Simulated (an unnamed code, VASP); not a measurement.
# InP in VASP and in the unnamed code

INCAR

```
SYSTEM = InP
  ALGO = Normal
  EDIFF = 1E-6
  ENCUT = 500
  GGA = CA
  GGA_COMPAT = .FALSE.
  ISIF = 2
  ISMEAR = 0
  LASPH = .TRUE.
  LCHARG = .FALSE.
  LREAL = .FALSE.
  LWAVE = .FALSE.
  NBANDS = 16
  NELM = 120
  PREC = Accurate
  SIGMA = 0.05
```

KPOINTS

```
k-points
0
G
  4 4 4
  0 0 0
```

Contents of POSCAR:

```
InP
1.0
    0.0366312500      2.9305000000      2.9305000000
    2.9671312500      0.0000000000      2.9671312500
    2.9305000000      2.9305000000      0.0366312500
In P
1 1
Direct
    0.0000000000      0.0000000000      0.0000000000
    0.7500000000      0.7500000000      0.7500000000
```

Input for the unnamed code:

```yaml
crystal:
  lattice:
    - [0.03663125, 2.9305, 2.9305]
    - [2.96713125, 0.0, 2.96713125]
    - [2.9305, 2.9305, 0.03663125]
  atoms:
    - { symbol: In, position: [0.0, 0.0, 0.0] }
    - { symbol: P, position: [0.75, 0.75, 0.75] }
basis:
  ecutwfc: 420
kpoints:
  mp_grid: { grid: [4, 4, 4] }
hamiltonian:
  xc: lda
scf:
  occupations: { method: gaussian, width: 0.05 }
output:
  forces: true
  stress: true
  eigenvalues: true
```

Change from the starting cell: strain +0.0250 x Voigt [0, 0, 0, 0, 1, 0], atoms carried along.

Alike in both runs: task single point; functional LDA; k mesh 4 × 4 × 4; occupations gaussian, width 0.05 eV; no spin polarisation.

```csv
,VASP,unnamed code
version,VASP 6.6.1,unnamed code
potentials or method,"VASP PAW LDA potentials, release 64 (In_d, P), cutoff 500 eV","scalar-relativistic, plane waves, PAW"
valence electrons in the cell,18,18
```

The unnamed code gave:

* gap on the k mesh at the Fermi level (eV): 0.42
* least direct gap on the mesh (eV): 0.42
* pressure (GPa): -1.0
* traceless stress, the component that is largest in VASP (GPa): -1.67
* rms of the force components (eV/Å): 0.107

**Question.** Estimate VASP's values.

**Answer.** gap on the k mesh at the Fermi level (eV): 0.45; least direct gap on the mesh (eV): 0.45; pressure (GPa): -0.9; traceless stress, the component that is largest in VASP (GPa): -1.67; rms of the force components (eV/Å): 0.107.

LDA's correlation is that of Perdew and Zunger in VASP and of Perdew and Wang (1992) in the unnamed code. Atom by atom the forces differ by 0.000 eV/Å (rms over components).

The k mesh is coarse, so the values compare programs but aren't converged.

Cost of the runs:

- unnamed code: 3.7 s of wall time on 1 thread of an Intel Xeon at 2.5 GHz (Skylake/Cascade Lake), started by `dft run input.yaml --threads 1 --pin off --max-ram 2560MiB --backend cpu --events-out ev --progress --plain --runs-dir out`.

Each run was timed once on a host shared with other jobs, which can slow it. A time includes anything else that the run computed. The unnamed code was a development build. These times show the scale of the cost.
